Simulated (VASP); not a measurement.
# Ag2Pb (Pn-3m) in VASP: single point with PBEsol

Aim: the single point of Ag2Pb with PBEsol.

Everything below comes from runs of VASP 6.6.1. Logs are shortened: lines on timing, memory, paths and dates and some standing lists are left out, and cuts for length are marked.

**1. The cell of the first run**

Symmetry: Pn-3m, No. 224, cubic system. The conventional cell has a = 5.486 Å, b = 5.486 Å, c = 5.486 Å, α = 90.00°, β = 90.00°, γ = 90.00°. Pb (site symmetry -43m) has 4 Ag at 2.38 Å within 3.1 Å. Within 3.1 Å of Ag (site symmetry -3m) lie 2 Pb at 2.38 Å.

**2. Single point, PBEsol**

The input, INCAR:

```
PREC = Accurate ; ENCUT = 520
EDIFF = 1E-7 ; ISMEAR = 1
SIGMA = 0.066 ; LREAL = False
LASPH = True ; NELM = 100
ALGO = Normal ; ISIF = 2
LWAVE = False ; LCHARG = False
GGA = PS ; NBANDS = 45
```

The input, KPOINTS:

```
regular mesh
0
Gamma
  5 5 5
```

The input, POSCAR:

```
Ag2Pb
1.0
    5.4857700000      0.0000000000      0.0000000000
    0.0000000000      5.4857700000      0.0000000000
    0.0000000000      0.0000000000      5.4857700000
Pb Ag
2 4
Direct
    0.0000000000      0.0000000000      0.0000000000
    0.5000000000      0.5000000000      0.5000000000
    0.2500000000      0.2500000000      0.2500000000
    0.7500000000      0.7500000000      0.2500000000
    0.2500000000      0.7500000000      0.7500000000
    0.7500000000      0.2500000000      0.7500000000
```

Potentials or basis: VASP PAW PBE potentials, release 64 (Pb_d, Ag).

Launch:

```bash
$ cat potpaw_PBE.64/Pb_d/POTCAR potpaw_PBE.64/Ag/POTCAR > POTCAR
$ mpirun -np 1 vasp_std > vasp.out
```

OUTCAR:

```text
PREC = Accurate
   ENCUT = 520
   EDIFF = 1E-7
   ISMEAR = 1
   LREAL = False
   LASPH = True
   NELM = 100
   ISIF = 2
   GGA = PS

 ion  position               nearest neighbor table
   1  0.000  0.000  0.000-   3 2.38   4 2.38   5 2.38   6 2.38
   2  0.500  0.500  0.500-   3 2.38   4 2.38   5 2.38   6 2.38
   3  0.250  0.250  0.250-   1 2.38   2 2.38
   4  0.750  0.750  0.250-   1 2.38   2 2.38
   5  0.250  0.750  0.750-   1 2.38   2 2.38
   6  0.750  0.250  0.750-   1 2.38   2 2.38

  LATTYP: Found a simple cubic cell.
 ALAT       =     5.4857700000

  Lattice vectors:

 A1 = (   5.4857700000,   0.0000000000,   0.0000000000)
 A2 = (   0.0000000000,   5.4857700000,   0.0000000000)
 A3 = (   0.0000000000,   0.0000000000,   5.4857700000)

Analysis of symmetry for initial positions (statically):
=====================================================================
 Subroutine PRICEL returns:
 Original cell was already a primitive cell.

 Routine SETGRP: Setting up the symmetry group for a
 simple cubic supercell.

 Subroutine GETGRP returns: Found 48 space group operations
 (whereof 24 operations were pure point group operations)
 out of a pool of 48 trial point group operations.

The static configuration has the point symmetry T_d .
 The point group associated with its full space group is O_h .

Analysis of symmetry for dynamics (positions and initial velocities):
=====================================================================
 Subroutine PRICEL returns:
 Original cell was already a primitive cell.

 Routine SETGRP: Setting up the symmetry group for a
 simple cubic supercell.

 Subroutine GETGRP returns: Found 48 space group operations
 (whereof 24 operations were pure point group operations)
 out of a pool of 48 trial point group operations.

The dynamic configuration has the point symmetry T_d .
 The point group associated with its full space group is O_h .

 Subroutine INISYM returns: Found 48 space group operations
 (whereof 24 operations are pure point group operations),
 and found     1 'primitive' translations

----------------------------------------------------------------------------------------

                                     Primitive cell

  volume of cell :     165.0870

  direct lattice vectors                    reciprocal lattice vectors
     5.485770000  0.000000000  0.000000000     0.182289815  0.000000000  0.000000000
     0.000000000  5.485770000  0.000000000     0.000000000  0.182289815  0.000000000
     0.000000000  0.000000000  5.485770000     0.000000000  0.000000000  0.182289815

  length of vectors
     5.485770000  5.485770000  5.485770000     0.182289815  0.182289815  0.182289815

  position of ions in fractional coordinates (direct lattice)
     0.000000000  0.000000000  0.000000000
     0.500000000  0.500000000  0.500000000
     0.250000000  0.250000000  0.250000000
     0.750000000  0.750000000  0.250000000
     0.250000000  0.750000000  0.750000000
     0.750000000  0.250000000  0.750000000

  ion indices of the primitive-cell ions
   primitive index   ion index
                 1           1
                 2           2
                 3           3
                 4           4
                 5           5
                 6           6

----------------------------------------------------------------------------------------

 KPOINTS: regular mesh

Automatic generation of k-mesh.
 Grid dimensions read from file:
 generate k-points for:    5    5    5

 Generating k-lattice:

  Cartesian coordinates                     Fractional coordinates (reciprocal lattice)
     0.036457963  0.000000000  0.000000000     0.200000000  0.000000000  0.000000000
     0.000000000  0.036457963  0.000000000     0.000000000  0.200000000  0.000000000
     0.000000000  0.000000000  0.036457963     0.000000000  0.000000000  0.200000000

  Length of vectors
     0.036457963  0.036457963  0.036457963

  Shift w.r.t. Gamma in fractional coordinates (k-lattice)
     0.000000000  0.000000000  0.000000000

 Subroutine IBZKPT returns following result:
 ===========================================

 Found     10 irreducible k-points:

 Following reciprocal coordinates:
            Coordinates               Weight
  0.000000  0.000000  0.000000      1.000000
  0.200000  0.000000  0.000000      6.000000
  0.400000  0.000000  0.000000      6.000000
  0.200000  0.200000  0.000000     12.000000
  0.400000  0.200000  0.000000     24.000000
  0.400000  0.400000  0.000000     12.000000
  0.200000  0.200000  0.200000      8.000000
  0.400000  0.200000  0.200000     24.000000
  0.400000  0.400000  0.200000     24.000000
  0.400000  0.400000  0.400000      8.000000
   k-points           NKPTS =     10   k-points in BZ     NKDIM =     10   number of bands    NBANDS=     45
   number of dos      NEDOS =    301   number of ions     NIONS =      6
   total plane-waves  NPLWV =  74088
   dimension x,y,z NGX =    42 NGY =   42 NGZ =   42
   dimension x,y,z NGXF=    84 NGYF=   84 NGZF=   84
   ions per type =               2   4
   NGX,Y,Z   is equivalent  to a cutoff of  12.73, 12.73, 12.73 a.u.
   NGXF,Y,Z  is equivalent  to a cutoff of  25.46, 25.46, 25.46 a.u.
 SYSTEM =  unknown system
   PREC   = accura    normal or accurate (medium, high low for compatibility)
   ISTART =      0    job   : 0-new  1-cont  2-samecut
   ICHARG =      2    charge: 1-file 2-atom 10-const
   ISPIN  =      1    spin polarized calculation?
   LNONCOLLINEAR =      F non collinear calculations
   LSORBIT =      F    spin-orbit coupling
   LASPH  =      T    aspherical Exc in radial PAW
   ENCUT  =  520.0 eV  38.22 Ry    6.18 a.u.  10.20 10.20 10.20*2*pi/ulx,y,z
   NELM   =    100;   NELMIN=  2; NELMDL= -5     # of ELM steps
   EDIFF  = 0.1E-06   stopping-criterion for ELM
   LREAL  =      F    real-space projection
   EDIFFG = 0.1E-05   stopping-criterion for IOM
   NSW    =      0    number of steps for IOM
   IBRION =     -1    ionic relax: 0-MD 1-quasi-New 2-CG
   NFREE  =      0    steps in history (QN), initial steepest desc. (CG)
   ISIF   =      2    stress and relaxation
   ISYM   =      2    0-nonsym 1-usesym 2-fastsym
   POTIM  = 0.5000    time-step for ionic-motion
   TEBEG  =    0.0;   TEEND  =   0.0 temperature during run
   PSTRESS=    0.0 pullay stress
   NELECT =      72.0000    total number of electrons
   NUPDOWN=      -1.0000    fix difference up-down
   EMIN   =  10.00;   EMAX   =-10.00  energy-range for DOS
   EFERMI =   0.00;   METHOD = LEGACY
   ISMEAR =     1;   SIGMA  =   0.07  broadening in eV -4-tet -1-fermi 0-gaus
   EFERMI_NEDOS =   21; number of points for ismear=-14 and -15
   IALGO  =     38    algorithm
   IMIX   =      4    mixing-type and parameters
     AMIX     =   0.40;   BMIX     =  1.00
     AMIX_MAG =   1.60;   BMIX_MAG =  1.00
  volume/ion in A,a.u.               =      27.51       185.68
  Fermi-wavevector in a.u.,A,eV,Ry     =   1.241504  2.346102 20.971092  1.541332
  Thomas-Fermi vector in A             =   2.375899
   LORBIT       =      0    0 simple, 1 ext, 2 COOP (PROOUT), +10 PAW based schemes
   GGA     = PS    functional components
   LHFCALC =     F    Hartree Fock is set to
   AEXX    =    0.0000 exact exchange contribution
   IVDW    =     0    specifies the selected vdW correction
   LEPSILON=     F    determine dielectric tensor
   LRPA    =     F    only Hartree local field effects (RPA)
 non-spin polarized calculation
 Methfessel and Paxton  Order N= 1 SIGMA  =   0.07
  energy-cutoff  :      520.00
  volume of cell :      165.09
 maximum number of plane-waves:      4458
 NGX is ok and might be reduce to    42

 number of electron      72.0000028 magnetization

 Free energy of the ion-electron system (eV)
  ---------------------------------------------------
  ext. energy  EPLUGINS =         0.00000000
  ---------------------------------------------------
  free energy    TOTEN  =       -11.52631156 eV

  energy without entropy =      -11.52500223  energy(sigma->0) =      -11.52587512

 E-fermi :   4.6427     XC(G=0):  -9.8188

 val. band max:        4.5856635727   @ k =   0.4000   0.4000   0.0000
 cond. band min:       4.6496589302   @ k =   0.4000   0.4000   0.0000
 fundamental gap:      0.0639953575
 Fermi energy:         4.6427415833

 k-point     1 :       0.0000    0.0000    0.0000
  band No.  band energies     occupation
      1     -12.7356      2.00000
      2     -12.7356      2.00000
      3     -12.7356      2.00000
      4     -12.5033      2.00000
      5     -12.5033      2.00000
      6     -12.5033      2.00000
[... 37 lines left out ...]
     44      10.2919      0.00000
     45      11.9805      0.00000

 k-point     2 :       0.2000    0.0000    0.0000
  band No.  band energies     occupation
      1     -12.7292      2.00000
      2     -12.7292      2.00000
      3     -12.7154      2.00000
      4     -12.5288      2.00000
      5     -12.5108      2.00000
      6     -12.5108      2.00000
[... 37 lines left out ...]
     44       9.9031      0.00000
     45      12.0709      0.00000

 k-point     3 :       0.4000    0.0000    0.0000
  band No.  band energies     occupation
      1     -12.7177      2.00000
      2     -12.7177      2.00000
      3     -12.6609      2.00000
      4     -12.5900      2.00000
      5     -12.5240      2.00000
      6     -12.5240      2.00000
[... 37 lines left out ...]
     44      10.6153      0.00000
     45      11.1576      0.00000

 k-point     4 :       0.2000    0.2000    0.0000
  band No.  band energies     occupation
      1     -12.7316      2.00000
      2     -12.7246      2.00000
      3     -12.6913      2.00000
      4     -12.5547      2.00000
      5     -12.5169      2.00000
      6     -12.5100      2.00000
[... 229 lines left out ...]
     44      10.9504      0.00000
     45      11.3952      0.00000

 k-point     9 :       0.4000    0.4000    0.2000
  band No.  band energies     occupation
      1     -12.7260      2.00000
      2     -12.7237      2.00000
      3     -12.6827      2.00000
      4     -12.5670      2.00000
      5     -12.5185      2.00000
      6     -12.5151      2.00000
[... 37 lines left out ...]
     44      11.3782      0.00000
     45      11.5766      0.00000

 k-point    10 :       0.4000    0.4000    0.4000
  band No.  band energies     occupation
      1     -12.7285      2.00000
      2     -12.7285      2.00000
      3     -12.7161      2.00000
      4     -12.5277      2.00000
      5     -12.5130      2.00000
      6     -12.5130      2.00000
[... 37 lines left out ...]
     44      11.6257      0.00000
     45      12.8201      0.00000

------------------------ aborting loop because EDIFF is reached ----------------------------------------

  FORCE on cell =-STRESS in cart. coord.  units (eV):
  Direction    XX          YY          ZZ          XY          YZ          ZX
  --------------------------------------------------------------------------------------
  -------------------------------------------------------------------------------------
  Total       21.2024713     21.2024713     21.2024713      0.0000000     -0.0000000      0.0000000
  in kB      205.7710539    205.7710539    205.7710539      0.0000000     -0.0000000      0.0000000
  external PRESSURE =     205.7710539 kB  Pullay stress =       0.0000000 kB

 VOLUME and BASIS-vectors are now :
 -----------------------------------------------------------------------------
  energy-cutoff  :      520.00
  volume of cell :      165.09
      direct lattice vectors                 reciprocal lattice vectors
     5.485770000  0.000000000  0.000000000     0.182289815  0.000000000  0.000000000
     0.000000000  5.485770000  0.000000000     0.000000000  0.182289815  0.000000000
     0.000000000  0.000000000  5.485770000     0.000000000  0.000000000  0.182289815

 POSITION                                       TOTAL-FORCE (eV/Angst)
 -----------------------------------------------------------------------------------
      0.00000      0.00000      0.00000         0.000000      0.000000     -0.000000
      2.74288      2.74288      2.74288         0.000000     -0.000000      0.000000
      1.37144      1.37144      1.37144        -0.000000      0.000000     -0.000000
      4.11433      4.11433      1.37144        -0.000000     -0.000000     -0.000000
      1.37144      4.11433      4.11433         0.000000      0.000000      0.000000
      4.11433      1.37144      4.11433        -0.000000     -0.000000      0.000000
 -----------------------------------------------------------------------------------
    total drift:                                0.000000      0.000000     -0.000000

  FREE ENERGIE OF THE ION-ELECTRON SYSTEM (eV)
  ---------------------------------------------------
  free  energy   TOTEN  =       -11.5263115619 eV

  energy  without entropy=      -11.5250022314  energy(sigma->0) =      -11.52587512
```

Run time: 1.9 min. Hardware: 1 thread of Oxide Virtual Turin-like, shared host; peak memory 0.24 GiB.

Results:

```
Free energy            : -11.5263 eV
Pressure               : 20.6 GPa
Band gap on the k mesh : zero (bands 36 and 37 overlap by 1.40 eV)
```

Caveat: the cell stands under pressure; the PAW data sets were made with another functional, which shifts forces and pressure a little; spin-orbit coupling is left out, which moves the levels of the heavy elements.

The gap in the log of VASP goes by the Fermi energy; the results here count the filled bands.